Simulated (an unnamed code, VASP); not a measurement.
# Mg5SiSb2: VASP beside the unnamed code

INCAR

```
PREC = Accurate
ENCUT = 600
EDIFF = 1E-7
ISMEAR = 0
SIGMA = 0.1
LREAL = F
LASPH = T
NELM = 80
ALGO = Normal
ISIF = 3
LWAVE = F
LCHARG = F
GGA = PE
IBRION = 2
NSW = 90
EDIFFG = -0.04
```

KPOINTS

```
regular mesh
0
Gamma
  4 4 2
```

File POSCAR:

```
Mg5SiSb2
1.0
    4.7406080600      0.0000000000      0.0000000000
    0.0000000000      4.7406080600      0.0000000000
    0.0000000000      0.0000000000      7.5841223900
Mg Si Sb
5 1 2
Direct
    0.0000000000      0.5000000000      0.0000000000
    0.5000000000      0.0000000000      0.0000000000
    0.0000000000      0.0000000000      0.5000000000
    0.0000000000      0.5000000000      0.5000000000
    0.5000000000      0.0000000000      0.5000000000
    0.0000000000      0.0000000000      0.0000000000
    0.5000000000      0.5000000000      0.7230516000
    0.5000000000      0.5000000000      0.2769484000
```

Input for the unnamed code:

```yaml
crystal:
  lattice:
    - [4.74060806, 0.0, 0.0]
    - [0.0, 4.74060806, 0.0]
    - [0.0, 0.0, 7.58412239]
  atoms:
    - { symbol: Mg, position: [0.0, 0.5, 0.0] }
    - { symbol: Mg, position: [0.5, 0.0, 0.0] }
    - { symbol: Mg, position: [0.0, 0.0, 0.5] }
    - { symbol: Mg, position: [0.0, 0.5, 0.5] }
    - { symbol: Mg, position: [0.5, 0.0, 0.5] }
    - { symbol: Si, position: [0.0, 0.0, 0.0] }
    - { symbol: Sb, position: [0.5, 0.5, 0.7230516] }
    - { symbol: Sb, position: [0.5, 0.5, 0.2769484] }
basis:
  ecutwfc: 420
kpoints:
  mp_grid: { grid: [4, 4, 2] }
hamiltonian:
  xc: pbe
scf:
  occupations: { method: gaussian, width: 0.1 }
  lower_state_search: "off"
output:
  forces: true
  stress: true
  eigenvalues: true
relax:
  adjacent_minimum: "off"
  f_tol: 0.04
  max_steps: 70
  cell: { stress_tol: 0.4 }
```

Alike in both runs: task relaxation of cell and atoms; functional PBE; k mesh 4 × 4 × 2; occupations gaussian, width 0.1 eV; no spin polarisation.

|  | VASP | unnamed code |
| --- | --- | --- |
| version | VASP 6.6.1 | unnamed code |
| potentials or method | VASP PAW PBE potentials, release 64 (Mg, Si, Sb), cutoff 600 eV | scalar-relativistic, plane waves, PAW |
| valence electrons in the cell | 24 | 84 |

The unnamed code gave:

| Quantity | Value |
| --- | --- |
| gap on the k mesh at the Fermi level, each at its own relaxed structure (eV) | none |
| relaxed volume (Å³/atom) | 24.63 |
| relaxed cell length with the largest relative difference (Å) | 5.445 |

Task: Which values does VASP return?

Result: gap on the k mesh at the Fermi level, each at its own relaxed structure (eV): none; relaxed volume (Å³/atom): 24.60; relaxed cell length with the largest relative difference (Å): 5.441.

A gap of «none» marks a metal or a gap that the smearing closes. VASP's potentials hold 24 valence electrons a cell and the unnamed code's 84, so a difference there can come from the potentials and not from the codes.

The k mesh is coarse, so the values compare programs but aren't converged. Neither program's run includes spin-orbit coupling. Noted on VASP's run: the volume moved by over 15 %.

Time and hardware:

|  | VASP | unnamed code |
| --- | --- | --- |
| wall time | not given | 72 s |
| run on | 1 core | 1 thread |
| processor | Intel Xeon Platinum 8488C (Sapphire Rapids) | Intel Xeon Platinum 8259CL (Skylake/Cascade Lake) |
| launch command | `mpirun -np 1 vasp_std > vasp.out` | `dft run input.yaml --threads 1 --pin off --max-ram 2560MiB --backend cpu --events-out ev --progress --plain --runs-dir out` |

Each time is that of a single run on a shared host, so it is rough. The unnamed code's time covers its whole relaxation, of 11 steps. The unnamed code was a development build.
